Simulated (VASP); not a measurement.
# ZnS (P3m1) in VASP: single point with PBE

Aim: the single point of ZnS with PBE.

Everything below comes from runs of VASP 6.6.1. Logs are shortened: lines on timing, memory, paths and dates and some standing lists are left out, and cuts for length are marked.

## 1. The cell of the first run

It takes space group P3m1 (No. 156, trigonal). Conventional cell: a = 3.845 Å, b = 3.845 Å, c = 6.305 Å, α = 90.00°, β = 90.00°, γ = 120.00°. Zn (site symmetry 3m) has 4 S at 2.38 to 2.46 Å within 3.2 Å. Zn (site symmetry 3m) has 4 S at 2.26 to 2.33 Å within 3.0 Å. Within 3.1 Å of S (site symmetry 3m) lie 4 Zn at 2.33 to 2.46 Å. Within 3.0 Å of S (site symmetry 3m) lie 4 Zn at 2.26 to 2.38 Å.

## 2. Single point, PBE (atoms displaced along a vibrational mode)

Input file INCAR:

```
SYSTEM = ZnS
PREC = Accurate
ENCUT = 520
EDIFF = 1E-6
ISMEAR = 0
SIGMA = 0.05
LREAL = .False.
LASPH = .True.
NELM = 100
ALGO = Normal
ISIF = 2
LWAVE = .False.
LCHARG = .False.
GGA = PE
NBANDS = 46
```

Input file KPOINTS:

```
Automatic mesh
0
Gamma
  8 4 4
  0 0 0
```

Input file POSCAR:

```
ZnS
1.0
   -3.8454929876      0.0000000000      0.0000000000
    0.0000000000      0.0000000000     -6.3053333116
    0.0000000000     -6.6605892347      0.0000000000
Zn S
4 4
Direct
    0.5000000000      0.9964022369      0.1666656615
    0.0000000000      0.9964022369      0.6666656615
    0.0000000000      0.4931581829      0.3333323281
    0.5000000000      0.4931581829      0.8333323281
    0.5000000000      0.6059461594      0.1666687166
    0.0000000000      0.6059461594      0.6666687166
    0.0000000000      0.1344934208      0.3333353832
    0.5000000000      0.1344934208      0.8333353832
```

Potentials or basis: VASP PAW PBE potentials, release 64 (Zn, S).

The run is started by

```sh
> cat potpaw_PBE.64/Zn/POTCAR potpaw_PBE.64/S/POTCAR > POTCAR
> mpirun -np 1 vasp_std > vasp.out
```

OUTCAR:

```text
SYSTEM = ZnS
   PREC = Accurate
   ENCUT = 520
   EDIFF = 1E-6
   ISMEAR = 0
   LREAL = .False.
   LASPH = .True.
   NELM = 100
   ISIF = 2
   GGA = PE

 ion  position               nearest neighbor table
   1  0.500  0.996  0.167-   8 2.38   7 2.38   7 2.38   5 2.46
   2  0.000  0.996  0.667-   7 2.38   8 2.38   8 2.38   6 2.46
   3  0.000  0.493  0.333-   7 2.26   5 2.33   5 2.33   6 2.33
   4  0.500  0.493  0.833-   8 2.26   6 2.33   6 2.33   5 2.33
   5  0.500  0.606  0.167-   3 2.33   3 2.33   4 2.33   1 2.46
   6  0.000  0.606  0.667-   4 2.33   4 2.33   3 2.33   2 2.46
   7  0.000  0.134  0.333-   3 2.26   2 2.38   1 2.38   1 2.38
   8  0.500  0.134  0.833-   4 2.26   1 2.38   2 2.38   2 2.38

  LATTYP: Found a simple orthorhombic cell.
 ALAT       =     3.8454929876
 B/A-ratio  =     1.6396683941
 C/A-ratio  =     1.7320508076

  Lattice vectors:

 A1 = (  -3.8454929876,   0.0000000000,   0.0000000000)
 A2 = (   0.0000000000,   0.0000000000,  -6.3053333116)
 A3 = (   0.0000000000,  -6.6605892347,   0.0000000000)

Analysis of symmetry for initial positions (statically):
=====================================================================
 Subroutine PRICEL returns following result:

  LATTYP: Found a hexagonal cell.
 ALAT       =     3.8454929876
 C/A-ratio  =     1.6396683941

  Lattice vectors:

 A1 = (  -1.9227464938,  -3.3302946173,   0.0000000000)
 A2 = (  -1.9227464938,   3.3302946173,   0.0000000000)
 A3 = (   0.0000000000,   0.0000000000,  -6.3053333116)

   2 primitive cells build up your supercell.

 Routine SETGRP: Setting up the symmetry group for a
 simple orthorhombic supercell.

 Subroutine GETGRP returns: Found  2 space group operations
 (whereof  2 operations were pure point group operations)
 out of a pool of  8 trial point group operations.

The static configuration has the point symmetry C_1h.

Analysis of symmetry for dynamics (positions and initial velocities):
=====================================================================
 Subroutine PRICEL returns following result:

  LATTYP: Found a hexagonal cell.
 ALAT       =     3.8454929876
 C/A-ratio  =     1.6396683941

  Lattice vectors:

 A1 = (  -1.9227464938,  -3.3302946173,   0.0000000000)
 A2 = (  -1.9227464938,   3.3302946173,   0.0000000000)
 A3 = (   0.0000000000,   0.0000000000,  -6.3053333116)

   2 primitive cells build up your supercell.

 Routine SETGRP: Setting up the symmetry group for a
 simple orthorhombic supercell.

 Subroutine GETGRP returns: Found  2 space group operations
 (whereof  2 operations were pure point group operations)
 out of a pool of  8 trial point group operations.

The dynamic configuration has the point symmetry C_1h.

 Subroutine INISYM returns: Found  2 space group operations
 (whereof  2 operations are pure point group operations),
 and found     2 'primitive' translations

----------------------------------------------------------------------------------------

                                     Primitive cell

  volume of cell :      80.7500

  direct lattice vectors                    reciprocal lattice vectors
    -1.922746494 -3.330294617  0.000000000    -0.260044682 -0.150136867  0.000000000
    -1.922746494  3.330294617  0.000000000    -0.260044682  0.150136867  0.000000000
     0.000000000  0.000000000 -6.305333312     0.000000000  0.000000000 -0.158595898

  length of vectors
     3.845492988  3.845492988  6.305333312     0.300273734  0.300273734  0.158595898

  position of ions in fractional coordinates (direct lattice)
     0.666665661  0.333334339  0.996402237
     0.333332328  0.666667672  0.493158183
     0.666668717  0.333331283  0.605946159
     0.333335383  0.666664617  0.134493421

  ion indices of the primitive-cell ions
   primitive index   ion index
                 1           1
                 2           4
                 3           5
                 4           8

----------------------------------------------------------------------------------------

 KPOINTS: Automatic mesh

Automatic generation of k-mesh.
 Grid dimensions read from file:
 generate k-points for:    8    4    4

 Generating k-lattice:

  Cartesian coordinates                     Fractional coordinates (reciprocal lattice)
    -0.032505585  0.000000000  0.000000000     0.125000000  0.000000000  0.000000000
     0.000000000  0.000000000 -0.039648975     0.000000000  0.250000000  0.000000000
     0.000000000 -0.037534217  0.000000000     0.000000000  0.000000000  0.250000000

  Length of vectors
     0.032505585  0.039648975  0.037534217

  Shift w.r.t. Gamma in fractional coordinates (k-lattice)
     0.000000000  0.000000000  0.000000000

 Subroutine IBZKPT returns following result:
 ===========================================

 Found     50 irreducible k-points:

 Following reciprocal coordinates:
            Coordinates               Weight
  0.000000  0.000000  0.000000      1.000000
  0.125000  0.000000  0.000000      2.000000
  0.250000  0.000000  0.000000      2.000000
  0.375000  0.000000  0.000000      2.000000
  0.500000  0.000000  0.000000      1.000000
  0.000000  0.250000  0.000000      2.000000
[... 16 lines left out ...]
  0.125000  0.250000  0.250000      4.000000
 -0.125000  0.250000 -0.250000      4.000000
 [... further k-points ...]
   k-points           NKPTS =     50   k-points in BZ     NKDIM =     50   number of bands    NBANDS=     46
   number of dos      NEDOS =    301   number of ions     NIONS =      8
   total plane-waves  NPLWV =  72000
   dimension x,y,z NGX =    30 NGY =   48 NGZ =   50
   dimension x,y,z NGXF=    60 NGYF=   96 NGZF=  100
   ions per type =               4   4
   NGX,Y,Z   is equivalent  to a cutoff of  12.97, 12.66, 12.48 a.u.
   NGXF,Y,Z  is equivalent  to a cutoff of  25.94, 25.31, 24.96 a.u.
 SYSTEM =  ZnS
   PREC   = accura    normal or accurate (medium, high low for compatibility)
   ISTART =      0    job   : 0-new  1-cont  2-samecut
   ICHARG =      2    charge: 1-file 2-atom 10-const
   ISPIN  =      1    spin polarized calculation?
   LNONCOLLINEAR =      F non collinear calculations
   LSORBIT =      F    spin-orbit coupling
   LASPH  =      T    aspherical Exc in radial PAW
   ENCUT  =  520.0 eV  38.22 Ry    6.18 a.u.   7.15 11.72 12.38*2*pi/ulx,y,z
   NELM   =    100;   NELMIN=  2; NELMDL= -5     # of ELM steps
   EDIFF  = 0.1E-05   stopping-criterion for ELM
   LREAL  =      F    real-space projection
   EDIFFG = 0.1E-04   stopping-criterion for IOM
   NSW    =      0    number of steps for IOM
   IBRION =     -1    ionic relax: 0-MD 1-quasi-New 2-CG
   NFREE  =      0    steps in history (QN), initial steepest desc. (CG)
   ISIF   =      2    stress and relaxation
   ISYM   =      2    0-nonsym 1-usesym 2-fastsym
   POTIM  = 0.5000    time-step for ionic-motion
   TEBEG  =    0.0;   TEEND  =   0.0 temperature during run
   PSTRESS=    0.0 pullay stress
   NELECT =      72.0000    total number of electrons
   NUPDOWN=      -1.0000    fix difference up-down
   EMIN   =  10.00;   EMAX   =-10.00  energy-range for DOS
   EFERMI =   0.00;   METHOD = LEGACY
   ISMEAR =     0;   SIGMA  =   0.05  broadening in eV -4-tet -1-fermi 0-gaus
   EFERMI_NEDOS =   21; number of points for ismear=-14 and -15
   IALGO  =     38    algorithm
   IMIX   =      4    mixing-type and parameters
     AMIX     =   0.40;   BMIX     =  1.00
     AMIX_MAG =   1.60;   BMIX_MAG =  1.00
  volume/ion in A,a.u.               =      20.19       136.23
  Fermi-wavevector in a.u.,A,eV,Ry     =   1.250628  2.363344 21.280464  1.564070
  Thomas-Fermi vector in A             =   2.384613
   LORBIT       =      0    0 simple, 1 ext, 2 COOP (PROOUT), +10 PAW based schemes
   GGA     = PE    functional components
   LHFCALC =     F    Hartree Fock is set to
   AEXX    =    0.0000 exact exchange contribution
   IVDW    =     0    specifies the selected vdW correction
   LEPSILON=     F    determine dielectric tensor
   LRPA    =     F    only Hartree local field effects (RPA)
 non-spin polarized calculation
 Gauss-broadening in eV      SIGMA  =   0.05
  energy-cutoff  :      520.00
  volume of cell :      161.50
 maximum number of plane-waves:      4370
 NGX is ok and might be reduce to    30

 number of electron      71.9999966 magnetization

 Free energy of the ion-electron system (eV)
  ---------------------------------------------------
  ext. energy  EPLUGINS =         0.00000000
  ---------------------------------------------------
  free energy    TOTEN  =       -27.18230833 eV

  energy without entropy =      -27.18230833  energy(sigma->0) =      -27.18230833

 E-fermi :   2.2048     XC(G=0):  -9.5148

 val. band max:        1.9245701793   @ k =   0.0000   0.0000   0.0000
 cond. band min:       3.9637194298   @ k =   0.0000   0.0000   0.0000
 fundamental gap:      2.0391492506
 Fermi energy:         2.2048317057

 k-point     1 :       0.0000    0.0000    0.0000
  band No.  band energies     occupation
      1     -11.1168      2.00000
      2     -10.2352      2.00000
      3     -10.1993      2.00000
      4      -9.9117      2.00000
      5      -4.3796      2.00000
      6      -4.3733      2.00000
[... 38 lines left out ...]
     45       8.8377      0.00000
     46       9.2456      0.00000

 k-point     2 :       0.1250    0.0000    0.0000
  band No.  band energies     occupation
      1     -11.0409      2.00000
      2     -10.1923      2.00000
      3     -10.1579      2.00000
      4      -9.9125      2.00000
      5      -4.3814      2.00000
      6      -4.3565      2.00000
[... 38 lines left out ...]
     45       8.8049      0.00000
     46       9.3089      0.00000

 k-point     3 :       0.2500    0.0000    0.0000
  band No.  band energies     occupation
      1     -10.8308      2.00000
      2     -10.0866      2.00000
      3     -10.0545      2.00000
      4      -9.9340      2.00000
      5      -4.3692      2.00000
      6      -4.3221      2.00000
[... 38 lines left out ...]
     45       9.3221      0.00000
     46       9.3387      0.00000

 k-point     4 :       0.3750    0.0000    0.0000
  band No.  band energies     occupation
      1     -10.5401      2.00000
      2     -10.0534      2.00000
      3      -9.9489      2.00000
      4      -9.9467      2.00000
      5      -4.3238      2.00000
      6      -4.3156      2.00000
[... 920 lines left out ...]
     45       8.6297      0.00000
     46       8.9248      0.00000

 k-point    23 :       0.1250    0.2500    0.2500
  band No.  band energies     occupation
      1     -10.8452      2.00000
      2     -10.3079      2.00000
      3     -10.2352      2.00000
      4      -9.9707      2.00000
      5      -4.3886      2.00000
      6      -4.3456      2.00000
[... 38 lines left out ...]
     45       8.6894      0.00000
     46       8.9152      0.00000

 k-point    24 :      -0.1250    0.2500   -0.2500
  band No.  band energies     occupation
      1     -10.8452      2.00000
      2     -10.3081      2.00000
      3     -10.2352      2.00000
      4      -9.9704      2.00000
      5      -4.3879      2.00000
      6      -4.3496      2.00000
[... 38 lines left out ...]
     45       8.6193      0.00000
     46       9.0034      0.00000

 [... further k-points ...]

------------------------ aborting loop because EDIFF is reached ----------------------------------------

  FORCE on cell =-STRESS in cart. coord.  units (eV):
  Direction    XX          YY          ZZ          XY          YZ          ZX
  --------------------------------------------------------------------------------------
  -------------------------------------------------------------------------------------
  Total        0.3102439      0.3092937      1.1458759      0.0000000     -0.0005889      0.0000000
  in kB        3.0778052      3.0683787     11.3677745      0.0000000     -0.0058425      0.0000000
  external PRESSURE =       5.8379861 kB  Pullay stress =       0.0000000 kB

 VOLUME and BASIS-vectors are now :
 -----------------------------------------------------------------------------
  energy-cutoff  :      520.00
  volume of cell :      161.50
      direct lattice vectors                 reciprocal lattice vectors
    -3.845492988  0.000000000  0.000000000    -0.260044682  0.000000000  0.000000000
     0.000000000  0.000000000 -6.305333312     0.000000000  0.000000000 -0.158595898
     0.000000000 -6.660589235  0.000000000     0.000000000 -0.150136867  0.000000000

 POSITION                                       TOTAL-FORCE (eV/Angst)
 -----------------------------------------------------------------------------------
     -1.92275     -1.11009     -6.28265        -0.000000     -0.000686      0.151632
      0.00000     -4.44039     -6.28265        -0.000000     -0.000686      0.151632
      0.00000     -2.22019     -3.10953         0.000000      0.000417     -0.398595
     -1.92275     -5.55048     -3.10953         0.000000      0.000417     -0.398595
     -1.92275     -1.11011     -3.82069         0.000000      0.000148     -0.991476
      0.00000     -4.44041     -3.82069         0.000000      0.000148     -0.991476
      0.00000     -2.22021     -0.84803        -0.000000      0.000122      1.238438
     -1.92275     -5.55050     -0.84803         0.000000      0.000122      1.238438
 -----------------------------------------------------------------------------------
    total drift:                               -0.000000     -0.000005     -0.000248

  FREE ENERGIE OF THE ION-ELECTRON SYSTEM (eV)
  ---------------------------------------------------
  free  energy   TOTEN  =       -27.1823083313 eV

  energy  without entropy=      -27.1823083313  energy(sigma->0) =      -27.18230833
```

It took 4.1 min on 1 thread of Intel Xeon Platinum 8559C (Emerald Rapids), shared host; peak memory 0.43 GiB.

Results:

* Free energy: -27.1823 eV
* Pressure: 0.6 GPa
* Largest force: 1.238 eV/Å
* Band gap on the k mesh: 2.04 eV

Forces on the atoms (eV/Å):
```
Zn   0.000 -0.001  0.152
Zn   0.000 -0.001  0.152
Zn   0.000  0.000 -0.399
Zn   0.000  0.000 -0.399
S    0.000  0.000 -0.991
S    0.000  0.000 -0.991
S    0.000  0.000  1.238
S    0.000  0.000  1.238
```

Stress tensor (GPa, compression positive):
```
0.31 0.00 0.00
0.00 0.31 0.00
0.00 0.00 1.14
```

Caveat: the cell differs from its parent crystal (atoms displaced along a vibrational mode); forces of over 1 eV/Å act on the atoms, so gaps and moduli don't describe the material at rest.
